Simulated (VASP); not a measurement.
Input of a VASP 6.6.1 run:

File POSCAR:

```
BaCaS2
1.0
    4.3337646548      0.0000000000      0.0000000000
    0.0000000000      4.3337646548      0.0000000000
    0.0000000000      0.0000000000      6.1186360048
Ca S Ba
1 2 1
Direct
    0.0000000000      0.0000000000      0.0000000000
    0.0000000000      0.0000000000      0.5000000000
    0.5000000000      0.5000000000      0.0000000000
    0.5000000000      0.5000000000      0.5000000000
```

INCAR.step1

```
SYSTEM = BaCaS2
PREC = Accurate
ENCUT = 520
ISMEAR = 0
SIGMA = 0.01
LREAL = .FALSE.
LASPH = .TRUE.
NELM = 60
NBANDS = 24
GGA = PE
ALGO = Normal
EDIFF = 1E-4
LWAVE = .TRUE.
LCHARG = .FALSE.
```

File INCAR.step2:

```
SYSTEM = BaCaS2
PREC = Accurate
ENCUT = 520
EDIFF = 1E-7
ISMEAR = 0
SIGMA = 0.01
LREAL = .FALSE.
LASPH = .TRUE.
NELM = 60
ALGO = Normal
ISIF = 2
LWAVE = .FALSE.
LCHARG = .FALSE.
METAGGA = R2SCAN
LMIXTAU = .TRUE.
NBANDS = 24
ISTART = 1
```

KPOINTS

```
regular mesh
0
G
  6 6 4
  0 0 0
```

Potentials or basis: VASP PAW PBE potentials, release 64 (Ca_sv, S, Ba_sv).

Run with:

```console
$ cat potpaw_PBE.64/Ca_sv/POTCAR potpaw_PBE.64/S/POTCAR potpaw_PBE.64/Ba_sv/POTCAR > POTCAR
$ cp INCAR.step1 INCAR
$ mpirun -np 1 vasp_std > vasp.out
$ cp INCAR.step2 INCAR
$ mpirun -np 1 vasp_std > vasp.out
```

(1) What does it give for the pressure?

(2) What does it give for the band gap on the k mesh?

## Answers

(1) 0.5 GPa.

(2) 2.53 eV.

Caveat: the PAW data sets were made with another functional, which shifts forces and pressure a little; spin-orbit coupling is left out, which moves the levels of the heavy elements.

Timing: the r2SCAN single point behind this (4 atoms in its input) took 7.2 min of wall time on one MPI rank of Intel Xeon 8259CL. The host was shared, so the time is rough.
